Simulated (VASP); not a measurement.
# SrTiO3 (Pm-3m) in VASP: single point with PBEsol

Aim: the single point of SrTiO3 with PBEsol.

All numbers are computed with VASP 6.6.1; they aren't measurements. Logs are shortened: lines on timing, memory, paths and dates and some standing lists are left out, and cuts for length are marked.

### Step 1. The cell of the first run

The structure is cubic, space group Pm-3m (No. 221). The conventional cell has a = 3.891 Å, b = 3.891 Å, c = 3.891 Å, α = 90.00°, β = 90.00°, γ = 90.00°. Sr (site symmetry m-3m) has 12 O at 2.75 Å and 8 Ti at 3.37 Å within 3.6 Å. Ti (site symmetry m-3m) has 6 O at 1.95 Å within 2.6 Å. Within 2.6 Å of O (site symmetry 4/mmm) lie 2 Ti at 1.95 Å.

### Step 2. Single point, PBEsol

The input, INCAR:

```
PREC = Accurate
ENCUT = 600
EDIFF = 1E-6
ISMEAR = 0
SIGMA = 0.02
LREAL = F
LASPH = T
NELM = 120
ALGO = Normal
ISIF = 2
LWAVE = F
LCHARG = F
GGA = PS
NBANDS = 28
GGA_COMPAT = F
```

The input, KPOINTS:

```
Automatic mesh
0
Gamma
  8 8 8
```

The input, POSCAR:

```
SrTiO3
1.0
    3.8914158882      0.0000000000      0.0000000000
    0.0000000000      3.8914158882      0.0000000000
    0.0000000000      0.0000000000      3.8914158882
Sr Ti O
1 1 3
Direct
    0.0000000000      0.0000000000      0.0000000000
    0.5000000000      0.5000000000      0.5000000000
    0.5000000000      0.5000000000      0.0000000000
    0.0000000000      0.5000000000      0.5000000000
    0.5000000000      0.0000000000      0.5000000000
```

Potentials or basis: VASP PAW PBE potentials, release 64 (Sr_sv, Ti_sv, O).

On the command line:

```
cat potpaw_PBE.64/Sr_sv/POTCAR potpaw_PBE.64/Ti_sv/POTCAR potpaw_PBE.64/O/POTCAR > POTCAR
mpirun -np 1 vasp_std > vasp.out
```

OUTCAR:

```text
PREC = Accurate
   ENCUT = 600
   EDIFF = 1E-6
   ISMEAR = 0
   LREAL = F
   LASPH = T
   NELM = 120
   ISIF = 2
   GGA = PS

 ion  position               nearest neighbor table
   1  0.000  0.000  0.000-   3 2.75   4 2.75   5 2.75   4 2.75   5 2.75   3 2.75   4 2.75   4 2.75
                             3 2.75   5 2.75   5 2.75   3 2.75   2 3.37   2 3.37   2 3.37   2 3.37
   2  0.500  0.500  0.500-   3 1.95   4 1.95   5 1.95   3 1.95   5 1.95   4 1.95   1 3.37   1 3.37
                             1 3.37   1 3.37   1 3.37   1 3.37   1 3.37   1 3.37
   3  0.500  0.500  0.000-   2 1.95   2 1.95   1 2.75   1 2.75   1 2.75   1 2.75
   4  0.000  0.500  0.500-   2 1.95   2 1.95   1 2.75   1 2.75   1 2.75   1 2.75
   5  0.500  0.000  0.500-   2 1.95   2 1.95   1 2.75   1 2.75   1 2.75   1 2.75

  LATTYP: Found a simple cubic cell.
 ALAT       =     3.8914158882

  Lattice vectors:

 A1 = (   3.8914158882,   0.0000000000,   0.0000000000)
 A2 = (   0.0000000000,   3.8914158882,   0.0000000000)
 A3 = (   0.0000000000,   0.0000000000,   3.8914158882)

Analysis of symmetry for initial positions (statically):
=====================================================================
 Subroutine PRICEL returns:
 Original cell was already a primitive cell.

 Routine SETGRP: Setting up the symmetry group for a
 simple cubic supercell.

 Subroutine GETGRP returns: Found 48 space group operations
 (whereof 48 operations were pure point group operations)
 out of a pool of 48 trial point group operations.

The static configuration has the point symmetry O_h .

Analysis of symmetry for dynamics (positions and initial velocities):
=====================================================================
 Subroutine PRICEL returns:
 Original cell was already a primitive cell.

 Routine SETGRP: Setting up the symmetry group for a
 simple cubic supercell.

 Subroutine GETGRP returns: Found 48 space group operations
 (whereof 48 operations were pure point group operations)
 out of a pool of 48 trial point group operations.

The dynamic configuration has the point symmetry O_h .

 Subroutine INISYM returns: Found 48 space group operations
 (whereof 48 operations are pure point group operations),
 and found     1 'primitive' translations

----------------------------------------------------------------------------------------

                                     Primitive cell

  volume of cell :      58.9282

  direct lattice vectors                    reciprocal lattice vectors
     3.891415888  0.000000000  0.000000000     0.256975874  0.000000000  0.000000000
     0.000000000  3.891415888  0.000000000     0.000000000  0.256975874  0.000000000
     0.000000000  0.000000000  3.891415888     0.000000000  0.000000000  0.256975874

  length of vectors
     3.891415888  3.891415888  3.891415888     0.256975874  0.256975874  0.256975874

  position of ions in fractional coordinates (direct lattice)
     0.000000000  0.000000000  0.000000000
     0.500000000  0.500000000  0.500000000
     0.500000000  0.500000000  0.000000000
     0.000000000  0.500000000  0.500000000
     0.500000000  0.000000000  0.500000000

  ion indices of the primitive-cell ions
   primitive index   ion index
                 1           1
                 2           2
                 3           3
                 4           4
                 5           5

----------------------------------------------------------------------------------------

 KPOINTS: Automatic mesh

Automatic generation of k-mesh.
 Grid dimensions read from file:
 generate k-points for:    8    8    8

 Generating k-lattice:

  Cartesian coordinates                     Fractional coordinates (reciprocal lattice)
     0.032121984  0.000000000  0.000000000     0.125000000  0.000000000  0.000000000
     0.000000000  0.032121984  0.000000000     0.000000000  0.125000000  0.000000000
     0.000000000  0.000000000  0.032121984     0.000000000  0.000000000  0.125000000

  Length of vectors
     0.032121984  0.032121984  0.032121984

  Shift w.r.t. Gamma in fractional coordinates (k-lattice)
     0.000000000  0.000000000  0.000000000

 Subroutine IBZKPT returns following result:
 ===========================================

 Found     35 irreducible k-points:

 Following reciprocal coordinates:
            Coordinates               Weight
  0.000000  0.000000  0.000000      1.000000
  0.125000  0.000000  0.000000      6.000000
  0.250000  0.000000  0.000000      6.000000
  0.375000  0.000000  0.000000      6.000000
  0.500000  0.000000  0.000000      3.000000
  0.125000  0.125000  0.000000     12.000000
[... 16 lines left out ...]
  0.375000  0.375000  0.125000     24.000000
  0.500000  0.375000  0.125000     24.000000
 [... further k-points ...]
   k-points           NKPTS =     35   k-points in BZ     NKDIM =     35   number of bands    NBANDS=     28
   number of dos      NEDOS =    301   number of ions     NIONS =      5
   total plane-waves  NPLWV =  32768
   dimension x,y,z NGX =    32 NGY =   32 NGZ =   32
   dimension x,y,z NGXF=    64 NGYF=   64 NGZF=   64
   ions per type =               1   1   3
   NGX,Y,Z   is equivalent  to a cutoff of  13.67, 13.67, 13.67 a.u.
   NGXF,Y,Z  is equivalent  to a cutoff of  27.34, 27.34, 27.34 a.u.
 SYSTEM =  unknown system
   PREC   = accura    normal or accurate (medium, high low for compatibility)
   ISTART =      0    job   : 0-new  1-cont  2-samecut
   ICHARG =      2    charge: 1-file 2-atom 10-const
   ISPIN  =      1    spin polarized calculation?
   LNONCOLLINEAR =      F non collinear calculations
   LSORBIT =      F    spin-orbit coupling
   LASPH  =      T    aspherical Exc in radial PAW
   ENCUT  =  600.0 eV  44.10 Ry    6.64 a.u.   7.77  7.77  7.77*2*pi/ulx,y,z
   NELM   =    120;   NELMIN=  2; NELMDL= -5     # of ELM steps
   EDIFF  = 0.1E-05   stopping-criterion for ELM
   LREAL  =      F    real-space projection
   EDIFFG = 0.1E-04   stopping-criterion for IOM
   NSW    =      0    number of steps for IOM
   IBRION =     -1    ionic relax: 0-MD 1-quasi-New 2-CG
   NFREE  =      0    steps in history (QN), initial steepest desc. (CG)
   ISIF   =      2    stress and relaxation
   ISYM   =      2    0-nonsym 1-usesym 2-fastsym
   POTIM  = 0.5000    time-step for ionic-motion
   TEBEG  =    0.0;   TEEND  =   0.0 temperature during run
   PSTRESS=    0.0 pullay stress
   NELECT =      40.0000    total number of electrons
   NUPDOWN=      -1.0000    fix difference up-down
   EMIN   =  10.00;   EMAX   =-10.00  energy-range for DOS
   EFERMI =   0.00;   METHOD = LEGACY
   ISMEAR =     0;   SIGMA  =   0.02  broadening in eV -4-tet -1-fermi 0-gaus
   EFERMI_NEDOS =   21; number of points for ismear=-14 and -15
   IALGO  =     38    algorithm
   IMIX   =      4    mixing-type and parameters
     AMIX     =   0.40;   BMIX     =  1.00
     AMIX_MAG =   1.60;   BMIX_MAG =  1.00
  volume/ion in A,a.u.               =      11.79        79.53
  Fermi-wavevector in a.u.,A,eV,Ry     =   1.438756  2.718855 28.164320  2.070019
  Thomas-Fermi vector in A             =   2.557688
   LORBIT       =      0    0 simple, 1 ext, 2 COOP (PROOUT), +10 PAW based schemes
   GGA     = PS    functional components
   LHFCALC =     F    Hartree Fock is set to
   AEXX    =    0.0000 exact exchange contribution
   IVDW    =     0    specifies the selected vdW correction
   LEPSILON=     F    determine dielectric tensor
   LRPA    =     F    only Hartree local field effects (RPA)
 non-spin polarized calculation
 Gauss-broadening in eV      SIGMA  =   0.02
  energy-cutoff  :      600.00
  volume of cell :       58.93
 maximum number of plane-waves:      1996
 NGX is ok and might be reduce to    32
   NGX = 15   NGY = 15   NGZ = 15

 number of electron      39.9999983 magnetization

 Free energy of the ion-electron system (eV)
  ---------------------------------------------------
  ext. energy  EPLUGINS =         0.00000000
  ---------------------------------------------------
  free energy    TOTEN  =       -42.02157649 eV

  energy without entropy =      -42.02157649  energy(sigma->0) =      -42.02157649

 E-fermi :   4.2880     XC(G=0): -11.5953

 val. band max:        4.1102470747   @ k =   0.5000   0.5000   0.5000
 cond. band min:       5.9305249274   @ k =   0.0000   0.0000   0.0000
 fundamental gap:      1.8202778527
 Fermi energy:         4.2880065264

 k-point     1 :       0.0000    0.0000    0.0000
  band No.  band energies     occupation
      1     -52.0466      2.00000
      2     -28.5027      2.00000
      3     -28.4161      2.00000
      4     -28.4161      2.00000
      5     -28.4161      2.00000
      6     -13.2878      2.00000
[... 20 lines left out ...]
     27       9.3996      0.00000
     28      10.2226      0.00000

 k-point     2 :       0.1250    0.0000    0.0000
  band No.  band energies     occupation
      1     -52.0464      2.00000
      2     -28.5223      2.00000
      3     -28.4157      2.00000
      4     -28.4157      2.00000
      5     -28.4040      2.00000
      6     -13.2945      2.00000
[... 20 lines left out ...]
     27       9.6863      0.00000
     28      10.6026      0.00000

 k-point     3 :       0.2500    0.0000    0.0000
  band No.  band energies     occupation
      1     -52.0458      2.00000
      2     -28.5607      2.00000
      3     -28.4145      2.00000
      4     -28.4145      2.00000
      5     -28.3835      2.00000
      6     -13.3629      2.00000
[... 20 lines left out ...]
     27      10.3759      0.00000
     28      11.6328      0.00000

 k-point     4 :       0.3750    0.0000    0.0000
  band No.  band energies     occupation
      1     -52.0452      2.00000
      2     -28.5940      2.00000
      3     -28.4134      2.00000
      4     -28.4134      2.00000
      5     -28.3677      2.00000
      6     -13.4733      2.00000
[... 20 lines left out ...]
     27      11.1426      0.00000
     28      12.1704      0.00000

 k-point     5 :       0.5000    0.0000    0.0000
  band No.  band energies     occupation
      1     -52.0450      2.00000
      2     -28.6070      2.00000
      3     -28.4129      2.00000
      4     -28.4129      2.00000
      5     -28.3619      2.00000
      6     -13.5241      2.00000
[... 20 lines left out ...]
     27      11.4923      0.00000
     28      12.1115      0.00000

 k-point     6 :       0.1250    0.1250    0.0000
  band No.  band energies     occupation
      1     -52.0461      2.00000
      2     -28.5315      2.00000
      3     -28.4271      2.00000
      4     -28.4152      2.00000
      5     -28.3906      2.00000
      6     -13.2827      2.00000
[... 463 lines left out ...]
      5     -28.3877      2.00000
      6     -13.0966      2.00000
[... 20 lines left out ...]
     27      12.0101      0.00000
     28      12.3772      0.00000

 k-point    22 :       0.5000    0.2500    0.1250
  band No.  band energies     occupation
      1     -52.0439      2.00000
      2     -28.5585      2.00000
      3     -28.4515      2.00000
      4     -28.4228      2.00000
      5     -28.3959      2.00000
      6     -13.0994      2.00000
[... 20 lines left out ...]
     27      12.2314      0.00000
     28      12.5403      0.00000

 k-point    23 :       0.3750    0.3750    0.1250
  band No.  band energies     occupation
      1     -52.0435      2.00000
      2     -28.5269      2.00000
      3     -28.4791      2.00000
      4     -28.4241      2.00000
      5     -28.4094      2.00000
      6     -12.8666      2.00000
[... 20 lines left out ...]
     27      12.3090      0.00000
     28      12.7638      0.00000

 k-point    24 :       0.5000    0.3750    0.1250
  band No.  band energies     occupation
      1     -52.0433      2.00000
      2     -28.5198      2.00000
      3     -28.4787      2.00000
      4     -28.4266      2.00000
      5     -28.4217      2.00000
      6     -12.7750      2.00000
[... 20 lines left out ...]
     27      12.3616      0.00000
     28      12.8723      0.00000

 [... further k-points ...]

------------------------ aborting loop because EDIFF is reached ----------------------------------------

  FORCE on cell =-STRESS in cart. coord.  units (eV):
  Direction    XX          YY          ZZ          XY          YZ          ZX
  --------------------------------------------------------------------------------------
  -------------------------------------------------------------------------------------
  Total        0.1694132      0.1694132      0.1694132      0.0000000     -0.0000000      0.0000000
  in kB        4.6061148      4.6061148      4.6061148      0.0000000     -0.0000000      0.0000000
  external PRESSURE =       4.6061148 kB  Pullay stress =       0.0000000 kB

 VOLUME and BASIS-vectors are now :
 -----------------------------------------------------------------------------
  energy-cutoff  :      600.00
  volume of cell :       58.93
      direct lattice vectors                 reciprocal lattice vectors
     3.891415888  0.000000000  0.000000000     0.256975874  0.000000000  0.000000000
     0.000000000  3.891415888  0.000000000     0.000000000  0.256975874  0.000000000
     0.000000000  0.000000000  3.891415888     0.000000000  0.000000000  0.256975874

 POSITION                                       TOTAL-FORCE (eV/Angst)
 -----------------------------------------------------------------------------------
      0.00000      0.00000      0.00000         0.000000      0.000000      0.000000
      1.94571      1.94571      1.94571         0.000000      0.000000      0.000000
      1.94571      1.94571      0.00000         0.000000      0.000000      0.000000
      0.00000      1.94571      1.94571         0.000000      0.000000      0.000000
      1.94571      0.00000      1.94571         0.000000      0.000000      0.000000
 -----------------------------------------------------------------------------------
    total drift:                                0.000000     -0.000000     -0.000000

  FREE ENERGIE OF THE ION-ELECTRON SYSTEM (eV)
  ---------------------------------------------------
  free  energy   TOTEN  =       -42.0215764892 eV

  energy  without entropy=      -42.0215764892  energy(sigma->0) =      -42.02157649
```

Run time: 64 s. Hardware: 1 thread of Intel Xeon 8481C, shared host; peak memory 0.22 GiB.

What came out:

* Free energy: -42.0216 eV
* Pressure: 0.5 GPa
* Band gap on the k mesh: 1.82 eV (least direct gap 2.17 eV)

Caveat: the PAW data sets were made with another functional, which shifts forces and pressure a little.
